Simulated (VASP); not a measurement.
# Na16F (a cell with a defect) in VASP: single point with PBE

Aim: the single point of Na16F (a cell with a defect) with PBE.

Everything below comes from runs of VASP 6.6.1. Logs are shortened: lines on timing, memory, paths and dates and some standing lists are left out, and cuts for length are marked.

## (1) The cell of the first run

The cell holds a defect, 17 atoms: a = 8.460 Å, b = 8.460 Å, c = 8.460 Å, α = 90.00°, β = 90.00°, γ = 90.00°.

## (2) Single point, PBE

Input file INCAR:

```
ALGO = Normal ; EDIFF = 1E-6
ENCUT = 520 ; GGA = PE
ISIF = 2 ; ISMEAR = 0
LASPH = T ; LCHARG = F
LREAL = Auto ; LWAVE = F
NBANDS = 74 ; NELM = 100
PREC = Accurate ; SIGMA = 0.15
```

Input file KPOINTS:

```
k-points
0
Gamma
  2 2 2
```

Input file POSCAR:

```
Na16F
1.0
    8.4600000000      0.0000000000      0.0000000000
    0.0000000000      8.4600000000      0.0000000000
    0.0000000000      0.0000000000      8.4600000000
Na F
16 1
Direct
    0.0000309693      0.0292478723      0.0490546099
    0.5000765957     -0.0189450355      0.0029010638
    0.0001524823      0.5029444444     -0.0030345154
    0.0001962175      0.0236829787      0.4762211584
    0.2667328605      0.2539613475      0.2459403073
    0.5001024823      0.5118189125     -0.0119362884
    0.5000838061     -0.0036686761      0.5035572104
    0.7337423168      0.2539296690      0.2459353428
    0.0000663121      0.4509008274      0.4707166667
    0.2567809693      0.7368332151      0.2584706856
    0.2567764775      0.2414319149      0.7630404255
    0.5000839243      0.4970157210      0.5188650118
    0.7434472813      0.7368405437      0.2584994090
    0.7434514184      0.2414063830      0.7630158392
    0.2357086288      0.7578882979      0.7420388889
    0.7645013002      0.7579054374      0.7420159574
    0.0001847518      0.2154639480      0.2844095745
```

Potentials or basis: VASP PAW PBE potentials, release 64 (Na_pv, F).

Launch:

```bash
$ cat potpaw_PBE.64/Na_pv/POTCAR potpaw_PBE.64/F/POTCAR > POTCAR
$ mpirun -np 1 vasp_std > vasp.out
```

OUTCAR:

```text
EDIFF = 1E-6
   ENCUT = 520
   GGA = PE
   ISIF = 2
   ISMEAR = 0
   LASPH = T
   LREAL = Auto
   NELM = 100
   PREC = Accurate

 ion  position               nearest neighbor table
   1  0.000  0.029  0.049-
   2  0.500  0.981  0.003-
   3  0.000  0.503  0.997-
   4  0.000  0.024  0.476-  17 2.29
   5  0.267  0.254  0.246-  17 2.30
   6  0.500  0.512  0.988-
   7  0.500  0.996  0.504-
   8  0.734  0.254  0.246-  17 2.30
   9  0.000  0.451  0.471-
  10  0.257  0.737  0.258-
  11  0.257  0.241  0.763-
  12  0.500  0.497  0.519-
  13  0.743  0.737  0.258-
  14  0.743  0.241  0.763-
  15  0.236  0.758  0.742-
  16  0.765  0.758  0.742-
  17  0.000  0.215  0.284-   4 2.29   8 2.30   5 2.30

  LATTYP: Found a simple cubic cell.
 ALAT       =     8.4600000000

  Lattice vectors:

 A1 = (   8.4600000000,   0.0000000000,   0.0000000000)
 A2 = (   0.0000000000,   8.4600000000,   0.0000000000)
 A3 = (   0.0000000000,   0.0000000000,   8.4600000000)

Analysis of symmetry for initial positions (statically):
=====================================================================
 Subroutine PRICEL returns:
 Original cell was already a primitive cell.

 Routine SETGRP: Setting up the symmetry group for a
 simple cubic supercell.

 Subroutine GETGRP returns: Found  1 space group operations
 (whereof  1 operations were pure point group operations)
 out of a pool of 48 trial point group operations.

The static configuration has the point symmetry C_1 .

Analysis of symmetry for dynamics (positions and initial velocities):
=====================================================================
 Subroutine PRICEL returns:
 Original cell was already a primitive cell.

 Routine SETGRP: Setting up the symmetry group for a
 simple cubic supercell.

 Subroutine GETGRP returns: Found  1 space group operations
 (whereof  1 operations were pure point group operations)
 out of a pool of 48 trial point group operations.

The dynamic configuration has the point symmetry C_1 .

 Subroutine INISYM returns: Found  1 space group operations
 (whereof  1 operations are pure point group operations),
 and found     1 'primitive' translations

----------------------------------------------------------------------------------------

                                     Primitive cell

  volume of cell :     605.4957

  direct lattice vectors                    reciprocal lattice vectors
     8.460000000  0.000000000  0.000000000     0.118203310  0.000000000  0.000000000
     0.000000000  8.460000000  0.000000000     0.000000000  0.118203310  0.000000000
     0.000000000  0.000000000  8.460000000     0.000000000  0.000000000  0.118203310

  length of vectors
     8.460000000  8.460000000  8.460000000     0.118203310  0.118203310  0.118203310

  position of ions in fractional coordinates (direct lattice)
     0.000030969  0.029247872  0.049054610
     0.500076596  0.981054964  0.002901064
     0.000152482  0.502944444  0.996965485
     0.000196217  0.023682979  0.476221158
     0.266732860  0.253961348  0.245940307
     0.500102482  0.511818912  0.988063712
[... 9 lines left out ...]
     0.764501300  0.757905437  0.742015957
     0.000184752  0.215463948  0.284409575

  ion indices of the primitive-cell ions
   primitive index   ion index
                 1           1
                 2           2
                 3           3
                 4           4
                 5           5
                 6           6
[... 9 lines left out ...]
                16          16
                17          17

----------------------------------------------------------------------------------------

 KPOINTS: k-points

Automatic generation of k-mesh.
 Grid dimensions read from file:
 generate k-points for:    2    2    2

 Generating k-lattice:

  Cartesian coordinates                     Fractional coordinates (reciprocal lattice)
     0.059101655  0.000000000  0.000000000     0.500000000  0.000000000  0.000000000
     0.000000000  0.059101655  0.000000000     0.000000000  0.500000000  0.000000000
     0.000000000  0.000000000  0.059101655     0.000000000  0.000000000  0.500000000

  Length of vectors
     0.059101655  0.059101655  0.059101655

  Shift w.r.t. Gamma in fractional coordinates (k-lattice)
     0.000000000  0.000000000  0.000000000

 Subroutine IBZKPT returns following result:
 ===========================================

 Found      8 irreducible k-points:

 Following reciprocal coordinates:
            Coordinates               Weight
  0.000000  0.000000  0.000000      1.000000
  0.500000  0.000000  0.000000      1.000000
  0.000000  0.500000  0.000000      1.000000
  0.000000  0.000000  0.500000      1.000000
  0.500000  0.500000  0.000000      1.000000
  0.000000  0.500000  0.500000      1.000000
  0.500000  0.000000  0.500000      1.000000
  0.500000  0.500000  0.500000      1.000000
   k-points           NKPTS =      8   k-points in BZ     NKDIM =      8   number of bands    NBANDS=     74
   number of dos      NEDOS =    301   number of ions     NIONS =     17
   total plane-waves  NPLWV = 262144
   dimension x,y,z NGX =    64 NGY =   64 NGZ =   64
   dimension x,y,z NGXF=   128 NGYF=  128 NGZF=  128
   ions per type =              16   1
   NGX,Y,Z   is equivalent  to a cutoff of  12.58, 12.58, 12.58 a.u.
   NGXF,Y,Z  is equivalent  to a cutoff of  25.15, 25.15, 25.15 a.u.
 SYSTEM =  unknown system
   PREC   = accura    normal or accurate (medium, high low for compatibility)
   ISTART =      0    job   : 0-new  1-cont  2-samecut
   ICHARG =      2    charge: 1-file 2-atom 10-const
   ISPIN  =      1    spin polarized calculation?
   LNONCOLLINEAR =      F non collinear calculations
   LSORBIT =      F    spin-orbit coupling
   LASPH  =      T    aspherical Exc in radial PAW
   ENCUT  =  520.0 eV  38.22 Ry    6.18 a.u.  15.73 15.73 15.73*2*pi/ulx,y,z
   NELM   =    100;   NELMIN=  2; NELMDL= -5     # of ELM steps
   EDIFF  = 0.1E-05   stopping-criterion for ELM
   LREAL  =      T    real-space projection
   EDIFFG = 0.1E-04   stopping-criterion for IOM
   NSW    =      0    number of steps for IOM
   IBRION =     -1    ionic relax: 0-MD 1-quasi-New 2-CG
   NFREE  =      0    steps in history (QN), initial steepest desc. (CG)
   ISIF   =      2    stress and relaxation
   ISYM   =      2    0-nonsym 1-usesym 2-fastsym
   POTIM  = 0.5000    time-step for ionic-motion
   TEBEG  =    0.0;   TEEND  =   0.0 temperature during run
   PSTRESS=    0.0 pullay stress
   NELECT =     119.0000    total number of electrons
   NUPDOWN=      -1.0000    fix difference up-down
   EMIN   =  10.00;   EMAX   =-10.00  energy-range for DOS
   EFERMI =   0.00;   METHOD = LEGACY
   ISMEAR =     0;   SIGMA  =   0.15  broadening in eV -4-tet -1-fermi 0-gaus
   EFERMI_NEDOS =   21; number of points for ismear=-14 and -15
   IALGO  =     38    algorithm
   IMIX   =      4    mixing-type and parameters
     AMIX     =   0.40;   BMIX     =  1.00
     AMIX_MAG =   1.60;   BMIX_MAG =  1.00
  volume/ion in A,a.u.               =      35.62       240.36
  Fermi-wavevector in a.u.,A,eV,Ry     =   0.951817  1.798673 12.326274  0.905956
  Thomas-Fermi vector in A             =   2.080322
   LORBIT       =      0    0 simple, 1 ext, 2 COOP (PROOUT), +10 PAW based schemes
   GGA     = PE    functional components
   LHFCALC =     F    Hartree Fock is set to
   AEXX    =    0.0000 exact exchange contribution
   IVDW    =     0    specifies the selected vdW correction
   LEPSILON=     F    determine dielectric tensor
   LRPA    =     F    only Hartree local field effects (RPA)
 non-spin polarized calculation
 Gauss-broadening in eV      SIGMA  =   0.15
  energy-cutoff  :      520.00
  volume of cell :      605.50
 maximum number of plane-waves:     16384
 NGX is ok and might be reduce to    64

 number of electron     119.0000013 magnetization

 Free energy of the ion-electron system (eV)
  ---------------------------------------------------
  ext. energy  EPLUGINS =         0.00000000
  ---------------------------------------------------
  free energy    TOTEN  =       -27.25173478 eV

  energy without entropy =      -27.07826494  energy(sigma->0) =      -27.16499986

 E-fermi :   0.2571     XC(G=0):  -6.5059

 val. band max:        0.2562981132   @ k =   0.5000   0.0000   0.5000
 cond. band min:       0.2631378130   @ k =   0.0000   0.0000   0.5000
 fundamental gap:      0.0068396998
 Fermi energy:         0.2571476662

 k-point     1 :       0.0000    0.0000    0.0000
  band No.  band energies     occupation
      1     -24.7796      2.00000
      2     -24.7590      2.00000
      3     -24.7565      2.00000
      4     -24.7548      2.00000
      5     -24.7541      2.00000
      6     -24.7536      2.00000
[... 63 lines left out ...]
     70       1.8020      0.00000
     71       2.1098      0.00000

 k-point     2 :       0.5000    0.0000    0.0000
  band No.  band energies     occupation
      1     -24.7791      2.00000
      2     -24.7590      2.00000
      3     -24.7565      2.00000
      4     -24.7548      2.00000
      5     -24.7541      2.00000
      6     -24.7536      2.00000
[... 63 lines left out ...]
     70       2.0654      0.00000
     71       2.0999      0.00000

 k-point     3 :       0.0000    0.5000    0.0000
  band No.  band energies     occupation
      1     -24.7794      2.00000
      2     -24.7587      2.00000
      3     -24.7563      2.00000
      4     -24.7547      2.00000
      5     -24.7543      2.00000
      6     -24.7541      2.00000
[... 359 lines left out ...]
     70       2.6154      0.00000
     71       2.7389      0.00000

 k-point     8 :       0.5000    0.5000    0.5000
  band No.  band energies     occupation
      1     -24.7786      2.00000
      2     -24.7583      2.00000
      3     -24.7563      2.00000
      4     -24.7546      2.00000
      5     -24.7546      2.00000
      6     -24.7543      2.00000
[... 63 lines left out ...]
     70       2.6262      0.00000
     71       2.6341      0.00000
 [bands above 71 left out]

------------------------ aborting loop because EDIFF is reached ----------------------------------------

  FORCE on cell =-STRESS in cart. coord.  units (eV):
  Direction    XX          YY          ZZ          XY          YZ          ZX
  --------------------------------------------------------------------------------------
  -------------------------------------------------------------------------------------
  Total       -0.6263368     -0.8099254     -0.8099105     -0.0008406     -0.5620986      0.0003444
  in kB       -1.6573241     -2.1431104     -2.1430709     -0.0022244     -1.4873460      0.0009112
  external PRESSURE =      -1.9811684 kB  Pullay stress =       0.0000000 kB

 VOLUME and BASIS-vectors are now :
 -----------------------------------------------------------------------------
  energy-cutoff  :      520.00
  volume of cell :      605.50
      direct lattice vectors                 reciprocal lattice vectors
     8.460000000  0.000000000  0.000000000     0.118203310  0.000000000  0.000000000
     0.000000000  8.460000000  0.000000000     0.000000000  0.118203310  0.000000000
     0.000000000  0.000000000  8.460000000     0.000000000  0.000000000  0.118203310

 POSITION                                       TOTAL-FORCE (eV/Angst)
 -----------------------------------------------------------------------------------
      0.00026      0.24744      0.41500         0.000885     -0.000318     -0.000853
      4.23065      8.29972      0.02454         0.000185      0.001663     -0.001908
      0.00129      4.25491      8.43433        -0.000344      0.000983     -0.000959
      0.00166      0.20036      4.02883        -0.000035     -0.002386      0.002417
      2.25656      2.14851      2.08065         0.002606      0.002495     -0.002307
      4.23087      4.32999      8.35902         0.000235     -0.000087      0.000136
[... 9 lines left out ...]
      6.46768      6.41188      6.27745         0.000597     -0.000640      0.000708
      0.00156      1.82283      2.40611         0.002230     -0.003938      0.002586
 -----------------------------------------------------------------------------------
    total drift:                                0.001535     -0.002215      0.001300

  FREE ENERGIE OF THE ION-ELECTRON SYSTEM (eV)
  ---------------------------------------------------
  free  energy   TOTEN  =       -27.2517347781 eV

  energy  without entropy=      -27.0782649445  energy(sigma->0) =      -27.16499986
```

Wall time 9.8 min (1 thread of Intel Xeon 8481C, shared host); peak memory 0.65 GiB.

What came out:

```
Free energy            : -27.2517 eV
Pressure               : -0.2 GPa
Largest force          : 0.007 eV/Å
Band gap on the k mesh : zero (an odd number of electrons rules out a gap without spin polarisation)
```

Forces on the atoms (eV/Å):
```
Na   0.001  0.000 -0.001
Na   0.000  0.002 -0.002
Na   0.000  0.001 -0.001
Na   0.000 -0.002  0.002
Na   0.003  0.002 -0.002
Na   0.000  0.000  0.000
Na   0.000  0.000  0.000
Na  -0.006  0.003 -0.002
Na   0.001  0.001  0.000
Na  -0.001 -0.001  0.000
Na  -0.001  0.000  0.001
Na   0.000  0.002 -0.002
Na   0.000 -0.001  0.000
Na   0.000  0.000  0.001
Na  -0.001 -0.001  0.001
Na   0.001 -0.001  0.001
F    0.002 -0.004  0.003
```

Stress tensor (GPa, compression positive):
```
-0.17  0.00  0.00
 0.00 -0.21 -0.15
 0.00 -0.15 -0.21
```

Caveat: the k points lie up to 0.37 Å⁻¹ apart, too coarse for converged energies and pressures of a metal.
